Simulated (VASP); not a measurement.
A run of VASP 6.6.1:

POSCAR

```
TaO
1.0
    3.0661100000      0.0000000000      0.0000000000
   -1.5330600000      2.6553300000      0.0000000000
    0.0000000000      0.0000000000      3.8550200000
Ta O
1 1
Direct
    0.0000000000      0.0000000000      0.5000000000
    0.0000000000      0.0000000000      0.0000000000
```

INCAR.step1

```
ALGO = Normal
EDIFF = 1E-5
ENCUT = 520
GGA = PE
GGA_COMPAT = F
ISIF = 2
ISMEAR = -1
LASPH = T
LREAL = F
LWAVE = T
NBANDS = 16
NELM = 120
PREC = Accurate
SIGMA = 0.05
```

Contents of INCAR.step2:

```
AEXX = 1.0
AGGAC = 0.0
ALDAC = 0.0
ALGO = Normal
EDIFF = 1E-6
ENCUT = 520
GGA = PE
GGA_COMPAT = F
ISIF = 2
ISMEAR = -1
ISTART = 1
LASPH = T
LCHARG = T
LELF = T
LHFCALC = T
LREAL = F
LVHAR = T
LWAVE = F
NBANDS = 16
NELM = 120
PREC = Accurate
PRECFOCK = Normal
SIGMA = 0.05
```

Contents of KPOINTS:

```
k-points
0
Gamma
  5 5 4
```

Potentials or basis: VASP PAW PBE potentials, release 64 (Ta_pv, O).

Run with:

```sh
$ cat potpaw_PBE.64/Ta_pv/POTCAR potpaw_PBE.64/O/POTCAR > POTCAR
$ cp INCAR.step1 INCAR
$ mpirun -np 1 vasp_std > vasp.out
$ cp INCAR.step2 INCAR
$ mpirun -np 1 vasp_std > vasp.out
```

Hardware: 1 thread of Oxide Virtual Turin-like Processor, on a shared host.

**Question.** How long does it take, and how much memory?

**Answer.** Run time: 25 min on 1 thread of Oxide Virtual Turin-like Processor, with other jobs on the host, peak memory 0.13 GiB. Counts: k points 15.
